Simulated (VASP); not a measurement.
# CdSe (F-43m) in VASP: single point with PBE

Aim: the single point of CdSe with PBE.

All numbers are computed with VASP 6.6.1; they aren't measurements. Logs are shortened: lines on timing, memory, paths and dates and some standing lists are left out, and cuts for length are marked.

**1. The cell of the first run**

Symmetry: F-43m, No. 216, cubic system. Conventional cell: a = 6.197 Å, b = 6.197 Å, c = 6.197 Å, α = 90.00°, β = 90.00°, γ = 90.00°. Within 3.5 Å of Cd (site symmetry -43m) lie 4 Se at 2.68 Å. Se (site symmetry -43m) has 4 Cd at 2.68 Å within 3.5 Å.

**2. Single point, PBE**

Contents of INCAR:

```
SYSTEM = CdSe
PREC     = Accurate       ! precision mode
ENCUT    = 500            ! plane-wave cutoff, eV
EDIFF    = 1E-6           ! SCF threshold, eV
ISMEAR   = 0              ! smearing method
SIGMA    = 0.02           ! smearing width, eV
LREAL    = .FALSE.        ! projectors in reciprocal space
LASPH    = .TRUE.         ! aspherical terms in the spheres
NELM     = 120            ! most SCF steps
ALGO     = Normal         ! electronic algorithm
ISIF     = 2              ! what is computed and relaxed
LWAVE    = .FALSE.        ! write WAVECAR
LCHARG   = .FALSE.        ! write CHGCAR
GGA      = PE             ! functional
NBANDS   = 16             ! bands
GGA_COMPAT= .FALSE.
```

Contents of KPOINTS:

```
Automatic mesh
0
G
  10 10 10
  0 0 0
```

Contents of POSCAR:

```
CdSe
1.0
    0.0000000000      3.0984146471      3.0984146471
    3.0984146471      0.0000000000      3.0984146471
    3.0984146471      3.0984146471      0.0000000000
Cd Se
1 1
Direct
    0.0000000000      0.0000000000      0.0000000000
    0.2500000000      0.2500000000      0.2500000000
```

Potentials or basis: VASP PAW PBE potentials, release 64 (Cd, Se).

Command:

```bash
> cat potpaw_PBE.64/Cd/POTCAR potpaw_PBE.64/Se/POTCAR > POTCAR
> mpirun -np 1 vasp_std > vasp.out
```

OUTCAR:

```text
SYSTEM = CdSe
   PREC = Accurate
   ENCUT = 500
   EDIFF = 1E-6
   ISMEAR = 0
   LREAL = .FALSE.
   LASPH = .TRUE.
   NELM = 120
   ISIF = 2
   GGA = PE

 ion  position               nearest neighbor table
   1  0.000  0.000  0.000-   2 2.68   2 2.68   2 2.68   2 2.68
   2  0.250  0.250  0.250-   1 2.68   1 2.68   1 2.68   1 2.68

  LATTYP: Found a face centered cubic cell.
 ALAT       =     6.1968292942

  Lattice vectors:

 A1 = (   0.0000000000,   3.0984146471,   3.0984146471)
 A2 = (   3.0984146471,   0.0000000000,   3.0984146471)
 A3 = (   3.0984146471,   3.0984146471,   0.0000000000)

Analysis of symmetry for initial positions (statically):
=====================================================================
 Subroutine PRICEL returns:
 Original cell was already a primitive cell.

 Routine SETGRP: Setting up the symmetry group for a
 face centered cubic supercell.

 Subroutine GETGRP returns: Found 24 space group operations
 (whereof 24 operations were pure point group operations)
 out of a pool of 48 trial point group operations.

The static configuration has the point symmetry T_d .

Analysis of symmetry for dynamics (positions and initial velocities):
=====================================================================
 Subroutine PRICEL returns:
 Original cell was already a primitive cell.

 Routine SETGRP: Setting up the symmetry group for a
 face centered cubic supercell.

 Subroutine GETGRP returns: Found 24 space group operations
 (whereof 24 operations were pure point group operations)
 out of a pool of 48 trial point group operations.

The dynamic configuration has the point symmetry T_d .

 Subroutine INISYM returns: Found 24 space group operations
 (whereof 24 operations are pure point group operations),
 and found     1 'primitive' translations

----------------------------------------------------------------------------------------

                                     Primitive cell

  volume of cell :      59.4906

  direct lattice vectors                    reciprocal lattice vectors
     0.000000000  3.098414647  3.098414647    -0.161372849  0.161372849  0.161372849
     3.098414647  0.000000000  3.098414647     0.161372849 -0.161372849  0.161372849
     3.098414647  3.098414647  0.000000000     0.161372849  0.161372849 -0.161372849

  length of vectors
     4.381820016  4.381820016  4.381820016     0.279505974  0.279505974  0.279505974

  position of ions in fractional coordinates (direct lattice)
     0.000000000  0.000000000  0.000000000
     0.250000000  0.250000000  0.250000000

  ion indices of the primitive-cell ions
   primitive index   ion index
                 1           1
                 2           2

----------------------------------------------------------------------------------------

 KPOINTS: Automatic mesh

Automatic generation of k-mesh.
 Grid dimensions read from file:
 generate k-points for:   10   10   10

 Generating k-lattice:

  Cartesian coordinates                     Fractional coordinates (reciprocal lattice)
    -0.016137285  0.016137285  0.016137285     0.100000000  0.000000000  0.000000000
     0.016137285 -0.016137285  0.016137285     0.000000000  0.100000000  0.000000000
     0.016137285  0.016137285 -0.016137285     0.000000000  0.000000000  0.100000000

  Length of vectors
     0.027950597  0.027950597  0.027950597

  Shift w.r.t. Gamma in fractional coordinates (k-lattice)
     0.000000000  0.000000000  0.000000000

 Subroutine IBZKPT returns following result:
 ===========================================

 Found     47 irreducible k-points:

 Following reciprocal coordinates:
            Coordinates               Weight
  0.000000  0.000000  0.000000      1.000000
  0.100000  0.000000  0.000000      8.000000
  0.200000  0.000000  0.000000      8.000000
  0.300000  0.000000  0.000000      8.000000
  0.400000  0.000000  0.000000      8.000000
  0.500000  0.000000  0.000000      4.000000
[... 16 lines left out ...]
  0.300000  0.300000  0.000000      6.000000
  0.400000  0.300000  0.000000     24.000000
 [... further k-points ...]
   k-points           NKPTS =     47   k-points in BZ     NKDIM =     47   number of bands    NBANDS=     16
   number of dos      NEDOS =    301   number of ions     NIONS =      2
   total plane-waves  NPLWV =  32768
   dimension x,y,z NGX =    32 NGY =   32 NGZ =   32
   dimension x,y,z NGXF=    64 NGYF=   64 NGZF=   64
   ions per type =               1   1
   NGX,Y,Z   is equivalent  to a cutoff of  12.14, 12.14, 12.14 a.u.
   NGXF,Y,Z  is equivalent  to a cutoff of  24.28, 24.28, 24.28 a.u.
 SYSTEM =  CdSe
   PREC   = accura    normal or accurate (medium, high low for compatibility)
   ISTART =      0    job   : 0-new  1-cont  2-samecut
   ICHARG =      2    charge: 1-file 2-atom 10-const
   ISPIN  =      1    spin polarized calculation?
   LNONCOLLINEAR =      F non collinear calculations
   LSORBIT =      F    spin-orbit coupling
   LASPH  =      T    aspherical Exc in radial PAW
   ENCUT  =  500.0 eV  36.75 Ry    6.06 a.u.   7.99  7.99  7.99*2*pi/ulx,y,z
   NELM   =    120;   NELMIN=  2; NELMDL= -5     # of ELM steps
   EDIFF  = 0.1E-05   stopping-criterion for ELM
   LREAL  =      F    real-space projection
[... 7 lines left out ...]
   TEBEG  =    0.0;   TEEND  =   0.0 temperature during run
   PSTRESS=    0.0 pullay stress
   NELECT =      18.0000    total number of electrons
   NUPDOWN=      -1.0000    fix difference up-down
   EMIN   =  10.00;   EMAX   =-10.00  energy-range for DOS
   EFERMI =   0.00;   METHOD = LEGACY
   ISMEAR =     0;   SIGMA  =   0.02  broadening in eV -4-tet -1-fermi 0-gaus
   EFERMI_NEDOS =   21; number of points for ismear=-14 and -15
   IALGO  =     38    algorithm
   IMIX   =      4    mixing-type and parameters
     AMIX     =   0.40;   BMIX     =  1.00
     AMIX_MAG =   1.60;   BMIX_MAG =  1.00
  volume/ion in A,a.u.               =      29.75       200.73
  Fermi-wavevector in a.u.,A,eV,Ry     =   1.099047  2.076897 16.434526  1.207904
  Thomas-Fermi vector in A             =   2.235435
   LORBIT       =      0    0 simple, 1 ext, 2 COOP (PROOUT), +10 PAW based schemes
   GGA     = PE    functional components
   LHFCALC =     F    Hartree Fock is set to
   AEXX    =    0.0000 exact exchange contribution
   IVDW    =     0    specifies the selected vdW correction
   LEPSILON=     F    determine dielectric tensor
   LRPA    =     F    only Hartree local field effects (RPA)
 non-spin polarized calculation
 Gauss-broadening in eV      SIGMA  =   0.02
  energy-cutoff  :      500.00
  volume of cell :       59.49
 maximum number of plane-waves:      1524
   NGX = 15   NGY = 15   NGZ = 15

 number of electron      18.0000007 magnetization

 Free energy of the ion-electron system (eV)
  ---------------------------------------------------
  ext. energy  EPLUGINS =         0.00000000
  ---------------------------------------------------
  free energy    TOTEN  =        -5.49991305 eV

  energy without entropy =       -5.49991305  energy(sigma->0) =       -5.49991305

 E-fermi :   0.6250     XC(G=0):  -8.6340

 val. band max:        0.5124730537   @ k =   0.0000   0.0000   0.0000
 cond. band min:       1.0053113208   @ k =   0.0000   0.0000   0.0000
 fundamental gap:      0.4928382671
 Fermi energy:         0.6250108221

 k-point     1 :       0.0000    0.0000    0.0000
  band No.  band energies     occupation
      1     -11.7831      2.00000
      2      -7.2487      2.00000
      3      -7.2487      2.00000
      4      -7.2487      2.00000
      5      -6.9313      2.00000
      6      -6.9313      2.00000
[... 8 lines left out ...]
     15      11.4834      0.00000
     16      11.4834      0.00000

 k-point     2 :       0.1000    0.0000    0.0000
  band No.  band energies     occupation
      1     -11.7525      2.00000
      2      -7.2390      2.00000
      3      -7.2390      2.00000
      4      -7.2203      2.00000
      5      -6.9319      2.00000
      6      -6.9319      2.00000
[... 8 lines left out ...]
     15      10.9135      0.00000
     16      10.9135      0.00000

 k-point     3 :       0.2000    0.0000    0.0000
  band No.  band energies     occupation
      1     -11.6719      2.00000
      2      -7.2153      2.00000
      3      -7.2153      2.00000
      4      -7.1288      2.00000
      5      -6.9313      2.00000
      6      -6.9313      2.00000
[... 8 lines left out ...]
     15      10.4909      0.00000
     16      10.7842      0.00000

 k-point     4 :       0.3000    0.0000    0.0000
  band No.  band energies     occupation
      1     -11.5713      2.00000
      2      -7.1899      2.00000
      3      -7.1899      2.00000
      4      -6.9682      2.00000
      5      -6.9257      2.00000
      6      -6.9257      2.00000
[... 8 lines left out ...]
     15      10.7292      0.00000
     16      10.7292      0.00000

 k-point     5 :       0.4000    0.0000    0.0000
  band No.  band energies     occupation
      1     -11.4893      2.00000
      2      -7.1734      2.00000
      3      -7.1734      2.00000
      4      -6.9163      2.00000
      5      -6.9163      2.00000
      6      -6.7752      2.00000
[... 8 lines left out ...]
     15      11.6069      0.00000
     16      11.6069      0.00000

 k-point     6 :       0.5000    0.0000    0.0000
  band No.  band energies     occupation
      1     -11.4579      2.00000
      2      -7.1683      2.00000
      3      -7.1683      2.00000
      4      -6.9113      2.00000
      5      -6.9113      2.00000
      6      -6.6767      2.00000
[... 8 lines left out ...]
     15      12.4681      0.00000
     16      12.4681      0.00000
[... 267 lines left out ...]
 k-point    21 :      -0.3000    0.2000    0.0000
  band No.  band energies     occupation
      1     -11.4606      2.00000
      2      -7.1477      2.00000
      3      -7.1450      2.00000
      4      -6.9366      2.00000
      5      -6.9356      2.00000
      6      -6.7382      2.00000
[... 8 lines left out ...]
     15      11.4901      0.00000
     16      12.8348      0.00000

 k-point    22 :      -0.2000    0.2000    0.0000
  band No.  band energies     occupation
      1     -11.5373      2.00000
      2      -7.1754      2.00000
      3      -7.1624      2.00000
      4      -6.9721      2.00000
      5      -6.9430      2.00000
      6      -6.8754      2.00000
[... 8 lines left out ...]
     15      11.5806      0.00000
     16      12.6735      0.00000

 k-point    23 :       0.3000    0.3000    0.0000
  band No.  band energies     occupation
      1     -11.5028      2.00000
      2      -7.1107      2.00000
      3      -7.1107      2.00000
      4      -7.0704      2.00000
      5      -6.8989      2.00000
      6      -6.8869      2.00000
[... 8 lines left out ...]
     15      12.2096      0.00000
     16      14.0664      0.00000

 k-point    24 :       0.4000    0.3000    0.0000
  band No.  band energies     occupation
      1     -11.4390      2.00000
      2      -7.1028      2.00000
      3      -7.0834      2.00000
      4      -7.0374      2.00000
      5      -6.8938      2.00000
      6      -6.7794      2.00000
[... 8 lines left out ...]
     15      12.5869      0.00000
     16      13.8668      0.00000

 [... further k-points ...]

------------------------ aborting loop because EDIFF is reached ----------------------------------------

  FORCE on cell =-STRESS in cart. coord.  units (eV):
  Direction    XX          YY          ZZ          XY          YZ          ZX
  --------------------------------------------------------------------------------------
  -------------------------------------------------------------------------------------
  Total        0.0835574      0.0835574      0.0835574      0.0000000      0.0000000     -0.0000000
  in kB        2.2503344      2.2503344      2.2503344      0.0000000      0.0000000     -0.0000000
  external PRESSURE =       2.2503344 kB  Pullay stress =       0.0000000 kB

 VOLUME and BASIS-vectors are now :
 -----------------------------------------------------------------------------
  energy-cutoff  :      500.00
  volume of cell :       59.49
      direct lattice vectors                 reciprocal lattice vectors
     0.000000000  3.098414647  3.098414647    -0.161372849  0.161372849  0.161372849
     3.098414647  0.000000000  3.098414647     0.161372849 -0.161372849  0.161372849
     3.098414647  3.098414647  0.000000000     0.161372849  0.161372849 -0.161372849

 POSITION                                       TOTAL-FORCE (eV/Angst)
 -----------------------------------------------------------------------------------
      0.00000      0.00000      0.00000         0.000000      0.000000      0.000000
      1.54921      1.54921      1.54921        -0.000000     -0.000000     -0.000000
 -----------------------------------------------------------------------------------
    total drift:                                0.000000      0.000000      0.000000

  FREE ENERGIE OF THE ION-ELECTRON SYSTEM (eV)
  ---------------------------------------------------
  free  energy   TOTEN  =        -5.4999130523 eV

  energy  without entropy=       -5.4999130523  energy(sigma->0) =       -5.49991305
```

Wall time 43 s (1 thread of Intel Xeon 8481C, shared host); peak memory 0.2 GiB.

What came out:

- Free energy: -5.4999 eV
- Pressure: 0.2 GPa
- Band gap on the k mesh: 0.49 eV

Levels at points of the mesh, in eV from the valence-band top:
```csv
k point,band 7,band 8,band 9,band 10,band 11,band 12
"(0.00, 0.00, 0.00)",0.00,0.00,0.00,0.49,5.93,5.93
"(0.50, 0.00, 0.00)",-4.07,-0.67,-0.67,2.32,6.43,6.43
"(0.50, 0.50, 0.00)",-3.83,-1.67,-1.67,3.24,3.69,8.86
```

Caveat: semilocal functionals underestimate gaps, and a narrow one can read as zero.
